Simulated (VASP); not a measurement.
Here is a VASP 6.6.1 calculation.

The input INCAR:

```
SYSTEM = B16N15
PREC = Accurate
ENCUT = 520
EDIFF = 1E-6
ISMEAR = -1
SIGMA = 0.01
LREAL = Auto
LASPH = .TRUE.
NELM = 200
ALGO = Normal
ISIF = 2
LWAVE = .FALSE.
LCHARG = .FALSE.
ISPIN = 2
MAGMOM = 0.02 0 0 0 0 0.01 0 0.01 0.03 0.01 0 0 0.16 0 0.01 0 0.05 0 0 0 0 0 0 0.01 0 0 0.01 0.01 0.01 0.01 0.01
LORBIT = 11
NUPDOWN = 1.0
NBANDS = 86
GGA_COMPAT = .FALSE.
```

KPOINTS

```
Automatic mesh
0
Gamma
  1 1 1
  0.25 0.25 0.25
```

Contents of POSCAR:

```
B16N15
1.0
   -3.6241103800      3.6241103800     -3.6241103800
    3.6241103800      3.6241103800      3.6241103800
    3.6241103800     -3.6241103800     -3.6241103800
B N
16 15
Direct
    0.0097818200      0.0044826900     -0.0107674500
   -0.0049544300      0.2526861500      0.7444646500
   -0.0021075800      0.5018816800      0.5000901700
    0.0308916800      0.7641115200      0.2632518000
    0.2500699100      0.0058655300      0.7419154400
    0.3339249800      0.3151280400      0.5679430500
    0.2488973800      0.4851879700      0.2497260000
    0.2387255000      0.7366956200     -0.0135561400
    0.4578310200     -0.0250500900      0.4685205500
    0.4915188100      0.2426924800      0.2153710200
    0.5061059200      0.5096263400      0.0103653100
    0.5025345100      0.7633917400      0.7507233600
    0.7266698100      0.0006140200      0.2444334000
    0.7508116200      0.2579577800     -0.0044110900
    0.7225431600      0.5071503000      0.7521359200
    0.7517201000      0.7554893100      0.5019382200
    0.2387446200      0.0617488400      0.3534002500
   -0.0018048700      0.2447671800      0.0025534600
   -0.0169687300      0.4946431000      0.7404796900
    0.0023019400      0.7570610200      0.4994533600
    0.2490226000     -0.0058725000     -0.0201785900
    0.2576844300      0.2662270000      0.7670663400
    0.2555342300      0.5092175400      0.5075624700
    0.2454080400      0.7116114800      0.2316545800
    0.4977780400      0.0094862900      0.7425486300
    0.5030812800      0.4963508200      0.2592207800
    0.4963358500      0.7529363100     -0.0021751800
    0.7423561300      0.0030580000      0.4934386800
    0.7443266600      0.2517301800      0.2474818700
    0.7600865600      0.5204569800      0.0146122800
    0.7563954800      0.7664746500      0.7606858000
```

Potentials or basis: VASP PAW LDA potentials, release 64 (B, N).

Launch:

```console
$ cat potpaw_LDA.64/B/POTCAR potpaw_LDA.64/N/POTCAR > POTCAR
$ mpirun -np 1 vasp_std > vasp.out
```

(1) What does it give for the largest force?

(2) Estimate the pressure.

Results:

(1) 0.275 eV/Å.

(2) -7.5 GPa.

Caveat: the k points lie up to 1.23 Å⁻¹ apart, too coarse for converged energies, forces and pressures; the total moment is fixed, so each spin has its own Fermi level and the state may be an excited one.

Cost: the LDA single point behind this (31 atoms in its input) took 83 s of wall time on one MPI rank of Intel Xeon (Emerald Rapids). The host was shared, so the time is rough.
